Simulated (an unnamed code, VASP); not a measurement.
## One calculation of EuCuO2, two programs

```
Eu Cu O
1.0
     1.77795    1.02650    5.57384
    -1.77795    1.02650    5.57384
     0.00000   -2.05300    5.57384
Eu Cu O
1 1 2
Direct
  0.50000 0.50000 0.50000
  0.00000 0.00000 0.00000
  0.10800 0.10800 0.10800
  0.89200 0.89200 0.89200
```

Alike in both runs: task single point; functional LDA; k mesh 9 × 9 × 9; occupations fermi-dirac, width 0.03 eV; collinear spin.

```csv
,VASP,unnamed code
version,VASP 6.6.1,unnamed code
potentials or method,"VASP PAW PBE potentials, release 64 (Eu, Cu, O), cutoff 520 eV","all-electron LAPW, scalar-relativistic"
```

|  | VASP | unnamed code | unnamed code less VASP |
| --- | --- | --- | --- |
| pressure (GPa) | 2.0 | 1.1 | -0.82 |
| traceless stress, the component that is largest in VASP (GPa) | -5.15 | -5.94 | -0.788 |
| rms of the force components (eV/Å) | 0.461 | 0.494 | +0.0324 |
| net moment per atom (μB) | 1.50 | 1.50 | 0.000 |
| size of the moment on the site where the two differ most (μB) | 6.05 | 6.04 | -0.009 |

VASP's potentials were made for PBE, not for LDA. LDA's correlation is that of Perdew and Zunger in VASP and of Perdew and Wang (1992) in the unnamed code. Site moments also hang on the region over which each program counts them. Atom by atom the forces differ by 0.032 eV/Å (rms over components). The unnamed code ran all-electron here, and VASP with PAW potentials.

Spin-orbit coupling is off throughout.

Time and hardware:

- unnamed code: 225 s of wall time on 2 threads of an Arm Neoverse V1, started by `dft run input.yaml --threads 2 --pin off --max-ram 6144MiB --backend cpu --events-out ev --progress --plain --runs-dir out`.

Each time is that of a single run on a host shared with other jobs, which can slow it. A time includes anything else that the run computed. The unnamed code was a development build. These times show the scale of the cost.
